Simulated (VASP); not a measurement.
A run of VASP 6.6.1:

The input INCAR:

```
SYSTEM = Zr3H
ALGO = Normal
DIPOL = 0.5 0.5 0.347
EDIFF = 1E-6
ENCUT = 400
GGA = PE
GGA_COMPAT = .FALSE.
IDIPOL = 3
ISIF = 2
ISMEAR = 0
LASPH = .TRUE.
LCHARG = .FALSE.
LDIPOL = .TRUE.
LREAL = .FALSE.
LWAVE = .FALSE.
NBANDS = 26
NELM = 120
NELMDL = -8
PREC = Accurate
SIGMA = 0.1
```

Contents of KPOINTS:

```
k-points
0
G
  9 9 1
  0 0 0
```

POSCAR

```
Zr3H
1.0
    3.0956614539      0.0000000000      0.0000000000
   -1.0318871513      2.9186176084      0.0000000000
    0.0000000000      0.0000000000     21.8321902890
Zr H
3 1
Direct
    0.5000000000      0.5000000000      0.1832156988
    0.0000000000      0.0000000000      0.2941678493
    0.5000000000      0.5000000000      0.4045489789
    1.0000000000      1.0000000000      0.5057756525
```

Potentials or basis: VASP PAW PBE potentials, release 64 (Zr_sv, H).

Command:

```bash
$ cat potpaw_PBE.64/Zr_sv/POTCAR potpaw_PBE.64/H/POTCAR > POTCAR
$ mpirun -np 1 vasp_std > vasp.out
```

Hardware: 1 thread of Intel Xeon 8481C, with other jobs on the host.

How long does it take, and how much memory?

Run time: 3.7 min on 1 thread of Intel Xeon 8481C, on a shared host, peak memory 0.26 GiB. Counts: scf iterations 29, k points 25.
